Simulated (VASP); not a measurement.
# HgPd (P4/mmm) in VASP: notebook

HgPd is run at these levels: LDA; tasks: single point, relaxation of cell and atoms.

All numbers are computed with VASP 6.6.1; they aren't measurements. Logs are shortened: lines on timing, memory, paths and dates and some standing lists are left out, and cuts for length are marked.

## Step 1: The cell of the first run

The structure is tetragonal, space group P4/mmm (No. 123). Conventional cell: a = 2.987 Å, b = 2.987 Å, c = 3.686 Å, α = 90.00°, β = 90.00°, γ = 90.00°. Within 3.7 Å of Hg (site symmetry 4/mmm) lie 8 Pd at 2.80 Å and 6 Hg at 2.99 to 3.69 Å. Pd (site symmetry 4/mmm) has 8 Hg at 2.80 Å and 6 Pd at 2.99 to 3.69 Å within 3.7 Å.

## Step 2: Single point, LDA

Contents of INCAR:

```
ALGO     = Normal         # electronic algorithm
EDIFF    = 1E-6           # SCF threshold, eV
ENCUT    = 520            # plane-wave cutoff, eV
GGA      = CA             # functional
ISIF     = 2              # what is computed and relaxed
ISMEAR   = -1             # smearing method
LASPH    = True           # aspherical terms in the spheres
LCHARG   = False          # write CHGCAR
LREAL    = False          # projectors in reciprocal space
LWAVE    = False          # write WAVECAR
NBANDS   = 18             # bands
NELM     = 60             # most SCF steps
PREC     = Accurate       # precision mode
SIGMA    = 0.08           # smearing width, eV
```

Contents of KPOINTS:

```
k-points
0
Gamma
  10 10 10
```

Contents of POSCAR:

```
HgPd
1.0
    2.9866873877      0.0000000000      0.0000000000
    0.0000000000      2.9866873877      0.0000000000
    0.0000000000      0.0000000000      3.6861335991
Hg Pd
1 1
Direct
    0.0000000000      0.0000000000      0.0000000000
    0.5000000000      0.5000000000      0.5000000000
```

Potentials or basis: VASP PAW LDA potentials, release 64 (Hg, Pd).

On the command line:

```
$ cat potpaw_LDA.64/Hg/POTCAR potpaw_LDA.64/Pd/POTCAR > POTCAR
$ mpirun -np 1 vasp_std > vasp.out
```

OUTCAR:

```text
EDIFF = 1E-6
   ENCUT = 520
   GGA = CA
   ISIF = 2
   ISMEAR = -1
   LASPH = True
   LREAL = False
   NELM = 60
   PREC = Accurate

 ion  position               nearest neighbor table
   1  0.000  0.000  0.000-   2 2.80   2 2.80   2 2.80   2 2.80   2 2.80   2 2.80   2 2.80   2 2.80

   2  0.500  0.500  0.500-   1 2.80   1 2.80   1 2.80   1 2.80   1 2.80   1 2.80   1 2.80   1 2.80

  LATTYP: Found a simple tetragonal cell.
 ALAT       =     2.9866873877
 C/A-ratio  =     1.2341879549

  Lattice vectors:

 A1 = (   2.9866873877,   0.0000000000,   0.0000000000)
 A2 = (   0.0000000000,   2.9866873877,   0.0000000000)
 A3 = (   0.0000000000,   0.0000000000,   3.6861335991)

Analysis of symmetry for initial positions (statically):
=====================================================================
 Subroutine PRICEL returns:
 Original cell was already a primitive cell.

 Routine SETGRP: Setting up the symmetry group for a
 simple tetragonal supercell.

 Subroutine GETGRP returns: Found 16 space group operations
 (whereof 16 operations were pure point group operations)
 out of a pool of 16 trial point group operations.

The static configuration has the point symmetry D_4h.

Analysis of symmetry for dynamics (positions and initial velocities):
=====================================================================
 Subroutine PRICEL returns:
 Original cell was already a primitive cell.

 Routine SETGRP: Setting up the symmetry group for a
 simple tetragonal supercell.

 Subroutine GETGRP returns: Found 16 space group operations
 (whereof 16 operations were pure point group operations)
 out of a pool of 16 trial point group operations.

The dynamic configuration has the point symmetry D_4h.

 Subroutine INISYM returns: Found 16 space group operations
 (whereof 16 operations are pure point group operations),
 and found     1 'primitive' translations

----------------------------------------------------------------------------------------

                                     Primitive cell

  volume of cell :      32.8814

  direct lattice vectors                    reciprocal lattice vectors
     2.986687388  0.000000000  0.000000000     0.334819106  0.000000000  0.000000000
     0.000000000  2.986687388  0.000000000     0.000000000  0.334819106  0.000000000
     0.000000000  0.000000000  3.686133599     0.000000000  0.000000000  0.271286966

  length of vectors
     2.986687388  2.986687388  3.686133599     0.334819106  0.334819106  0.271286966

  position of ions in fractional coordinates (direct lattice)
     0.000000000  0.000000000  0.000000000
     0.500000000  0.500000000  0.500000000

  ion indices of the primitive-cell ions
   primitive index   ion index
                 1           1
                 2           2

----------------------------------------------------------------------------------------

 KPOINTS: k-points

Automatic generation of k-mesh.
 Grid dimensions read from file:
 generate k-points for:   10   10   10

 Generating k-lattice:

  Cartesian coordinates                     Fractional coordinates (reciprocal lattice)
     0.033481911  0.000000000  0.000000000     0.100000000  0.000000000  0.000000000
     0.000000000  0.033481911  0.000000000     0.000000000  0.100000000  0.000000000
     0.000000000  0.000000000  0.027128697     0.000000000  0.000000000  0.100000000

  Length of vectors
     0.033481911  0.033481911  0.027128697

  Shift w.r.t. Gamma in fractional coordinates (k-lattice)
     0.000000000  0.000000000  0.000000000

 Subroutine IBZKPT returns following result:
 ===========================================

 Found    126 irreducible k-points:

 Following reciprocal coordinates:
            Coordinates               Weight
  0.000000  0.000000  0.000000      1.000000
  0.100000  0.000000  0.000000      4.000000
  0.200000  0.000000  0.000000      4.000000
  0.300000  0.000000  0.000000      4.000000
  0.400000  0.000000  0.000000      4.000000
  0.500000  0.000000  0.000000      2.000000
[... 16 lines left out ...]
  0.100000  0.000000  0.100000      8.000000
  0.200000  0.000000  0.100000      8.000000
 [... further k-points ...]
   k-points           NKPTS =    126   k-points in BZ     NKDIM =    126   number of bands    NBANDS=     18
   number of dos      NEDOS =    301   number of ions     NIONS =      2
   total plane-waves  NPLWV =  16128
   dimension x,y,z NGX =    24 NGY =   24 NGZ =   28
   dimension x,y,z NGXF=    48 NGYF=   48 NGZF=   56
   ions per type =               1   1
   NGX,Y,Z   is equivalent  to a cutoff of  13.36, 13.36, 12.63 a.u.
   NGXF,Y,Z  is equivalent  to a cutoff of  26.72, 26.72, 25.26 a.u.
 SYSTEM =  unknown system
   PREC   = accura    normal or accurate (medium, high low for compatibility)
   ISTART =      0    job   : 0-new  1-cont  2-samecut
   ICHARG =      2    charge: 1-file 2-atom 10-const
   ISPIN  =      1    spin polarized calculation?
   LNONCOLLINEAR =      F non collinear calculations
   LSORBIT =      F    spin-orbit coupling
   LASPH  =      T    aspherical Exc in radial PAW
   ENCUT  =  520.0 eV  38.22 Ry    6.18 a.u.   5.55  5.55  6.85*2*pi/ulx,y,z
   NELM   =     60;   NELMIN=  2; NELMDL= -5     # of ELM steps
   EDIFF  = 0.1E-05   stopping-criterion for ELM
   LREAL  =      F    real-space projection
   EDIFFG = 0.1E-04   stopping-criterion for IOM
   NSW    =      0    number of steps for IOM
   IBRION =     -1    ionic relax: 0-MD 1-quasi-New 2-CG
   NFREE  =      0    steps in history (QN), initial steepest desc. (CG)
   ISIF   =      2    stress and relaxation
   ISYM   =      2    0-nonsym 1-usesym 2-fastsym
   POTIM  = 0.5000    time-step for ionic-motion
   TEBEG  =    0.0;   TEEND  =   0.0 temperature during run
   PSTRESS=    0.0 pullay stress
   NELECT =      22.0000    total number of electrons
   NUPDOWN=      -1.0000    fix difference up-down
   EMIN   =  10.00;   EMAX   =-10.00  energy-range for DOS
   EFERMI =   0.00;   METHOD = LEGACY
   ISMEAR =    -1;   SIGMA  =   0.08  broadening in eV -4-tet -1-fermi 0-gaus
   EFERMI_NEDOS =   21; number of points for ismear=-14 and -15
   IALGO  =     38    algorithm
   IMIX   =      4    mixing-type and parameters
     AMIX     =   0.40;   BMIX     =  1.00
     AMIX_MAG =   1.60;   BMIX_MAG =  1.00
  volume/ion in A,a.u.               =      16.44       110.95
  Fermi-wavevector in a.u.,A,eV,Ry     =   1.431854  2.705812 27.894760  2.050207
  Thomas-Fermi vector in A             =   2.551546
   LORBIT       =      0    0 simple, 1 ext, 2 COOP (PROOUT), +10 PAW based schemes
   GGA     = CA    functional components
   LHFCALC =     F    Hartree Fock is set to
   AEXX    =    0.0000 exact exchange contribution
   IVDW    =     0    specifies the selected vdW correction
   LEPSILON=     F    determine dielectric tensor
   LRPA    =     F    only Hartree local field effects (RPA)
 non-spin polarized calculation
  energy-cutoff  :      520.00
  volume of cell :       32.88
 maximum number of plane-waves:       910
 NGX is ok and might be reduce to    24

 number of electron      21.9999997 magnetization

 Free energy of the ion-electron system (eV)
  ---------------------------------------------------
  ext. energy  EPLUGINS =         0.00000000
  ---------------------------------------------------
  free energy    TOTEN  =        -7.95584309 eV

  energy without entropy =       -7.94182613  energy(sigma->0) =       -7.94883461

 E-fermi :   7.1677     XC(G=0): -13.0339

 val. band max:        7.1661226657   @ k =   0.4000   0.4000   0.2000
 cond. band min:       7.2158815389   @ k =   0.5000   0.2000   0.3000
 fundamental gap:      0.0497588733
 Fermi energy:         7.1676517454

 k-point     1 :       0.0000    0.0000    0.0000
  band No.  band energies     occupation
      1      -2.8970      2.00000
      2      -1.6332      2.00000
      3      -1.3181      2.00000
      4       0.0747      2.00000
      5       0.0747      2.00000
      6       0.6324      2.00000
[... 10 lines left out ...]
     17      22.8299      0.00000
     18      24.0861      0.00000

 k-point     2 :       0.1000    0.0000    0.0000
  band No.  band energies     occupation
      1      -2.6867      2.00000
      2      -1.5330      2.00000
      3      -1.2378      2.00000
      4       0.0047      2.00000
      5       0.1081      2.00000
      6       0.5669      2.00000
[... 10 lines left out ...]
     17      23.1458      0.00000
     18      24.7463      0.00000

 k-point     3 :       0.2000    0.0000    0.0000
  band No.  band energies     occupation
      1      -2.1433      2.00000
      2      -1.2293      2.00000
      3      -0.9755      2.00000
      4      -0.1747      2.00000
      5       0.1983      2.00000
      6       0.3994      2.00000
[... 10 lines left out ...]
     17      23.1741      0.00000
     18      23.2217      0.00000

 k-point     4 :       0.3000    0.0000    0.0000
  band No.  band energies     occupation
      1      -1.6183      2.00000
      2      -0.8143      2.00000
      3      -0.3887      2.00000
      4      -0.2751      2.00000
      5       0.1998      2.00000
      6       0.3156      2.00000
[... 375 lines left out ...]
      4       0.0877      2.00000
      5       0.0877      2.00000
      6       0.6414      2.00000
[... 10 lines left out ...]
     17      22.8584      0.00000
     18      24.0714      0.00000

 k-point    23 :       0.1000    0.0000    0.1000
  band No.  band energies     occupation
      1      -2.5810      2.00000
      2      -1.5118      2.00000
      3      -1.1647      2.00000
      4       0.0163      2.00000
      5       0.1129      2.00000
      6       0.5757      2.00000
[... 10 lines left out ...]
     17      23.0743      0.00000
     18      24.4413      0.00000

 k-point    24 :       0.2000    0.0000    0.1000
  band No.  band energies     occupation
      1      -2.0706      2.00000
      2      -1.1912      2.00000
      3      -0.9205      2.00000
      4      -0.1563      2.00000
      5       0.1731      2.00000
      6       0.4149      2.00000
[... 10 lines left out ...]
     17      23.0709      0.00000
     18      23.7883      0.00000

 [... further k-points ...]

------------------------ aborting loop because EDIFF is reached ----------------------------------------

  FORCE on cell =-STRESS in cart. coord.  units (eV):
  Direction    XX          YY          ZZ          XY          YZ          ZX
  --------------------------------------------------------------------------------------
  -------------------------------------------------------------------------------------
  Total        0.3589083      0.3589083      0.3849059      0.0000000      0.0000000     -0.0000000
  in kB       17.4881358     17.4881358     18.7548927      0.0000000      0.0000000     -0.0000000
  external PRESSURE =      17.9103881 kB  Pullay stress =       0.0000000 kB

 VOLUME and BASIS-vectors are now :
 -----------------------------------------------------------------------------
  energy-cutoff  :      520.00
  volume of cell :       32.88
      direct lattice vectors                 reciprocal lattice vectors
     2.986687388  0.000000000  0.000000000     0.334819106  0.000000000  0.000000000
     0.000000000  2.986687388  0.000000000     0.000000000  0.334819106  0.000000000
     0.000000000  0.000000000  3.686133599     0.000000000  0.000000000  0.271286966

 POSITION                                       TOTAL-FORCE (eV/Angst)
 -----------------------------------------------------------------------------------
      0.00000      0.00000      0.00000         0.000000      0.000000      0.000000
      1.49334      1.49334      1.84307         0.000000      0.000000      0.000000
 -----------------------------------------------------------------------------------
    total drift:                                0.000000      0.000000     -0.000000

  FREE ENERGIE OF THE ION-ELECTRON SYSTEM (eV)
  ---------------------------------------------------
  free  energy   TOTEN  =        -7.9558430944 eV

  energy  without entropy=       -7.9418261325  energy(sigma->0) =       -7.94883461
```

It took 16 s on 1 thread of Intel Xeon 6975P-C (Granite Rapids), shared host; peak memory 0.19 GiB.

What came out:

| Item | Value |
| --- | --- |
| Free energy | -7.9558 eV |
| Pressure | 1.8 GPa |
| Band gap on the k mesh | zero (bands 11 and 12 overlap by 3.99 eV) |

Caveat: spin-orbit coupling is left out, which moves the levels of the heavy elements.

(Part 1 of 2 ends here.)

The gap in the log of VASP goes by the Fermi energy; the results here count the filled bands.